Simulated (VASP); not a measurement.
**C: single point with PBEsol**

The system is C.

```
C
1.0
    -2.12942   -1.22943    0.00886
     1.39503    0.00000   -3.63240
     5.10334   -8.81093    2.39649
C
10
Direct
  0.82220 0.14441 0.06667
  0.38887 0.27774 0.26667
  0.95554 0.41107 0.46667
  0.52220 0.54441 0.66667
  0.08887 0.67774 0.86667
  0.61113 0.72226 0.93333
  0.34446 0.18893 0.13333
  0.91113 0.32226 0.33333
  0.47780 0.45559 0.53333
  0.04446 0.58893 0.73333
```

This cell differs from its parent crystal: the part above a cut slid along it.

- Program: VASP 6.6.1
- Task: single point
- Functional: PBEsol
- Potentials or basis: VASP PAW PBE potentials, release 64 (C)
- Cutoff: 520 eV
- k mesh: 11 × 7 × 3
- Occupations: gaussian, width 0.05 eV
- Spin: no spin polarisation

```
Pressure               : -4.2 GPa
Largest force          : 4.442 eV/Å
Band gap on the k mesh : zero (bands 20 and 21 overlap by 0.34 eV)
```

Forces in eV/Å, atoms in the order of the input:
```
C   -0.729  1.315  4.180
C    0.207 -0.367 -0.620
C    0.045 -0.085  0.074
C    0.065 -0.122 -0.006
C    0.712 -1.248 -0.170
C    0.729 -1.315 -4.180
C   -0.712  1.248  0.170
C   -0.065  0.122  0.006
C   -0.045  0.085 -0.074
C   -0.207  0.367  0.620
```

Stress tensor (GPa, compression positive):
```
-1.67  3.05  3.47
 3.05 -5.50 -6.05
 3.47 -6.05 -5.43
```

Levels at points of the mesh, in eV from the Fermi level:
```
           k point  band 17  band 18  band 19  band 20  band 21  band 22  band 23  band 24
(0.00, 0.00, 0.00)    -3.95    -3.14    -2.37    -1.83     1.30     2.53     3.94     5.07
```

Wall time 5 min on 1 thread of Oxide Virtual Turin-like Processor, with other jobs on the host, peak memory 0.31 GiB.

Caveat: the cell differs from its parent crystal (the part above a cut slid along it); the cell stands under tension; the PAW data sets were made with another functional, which shifts forces and pressure a little.
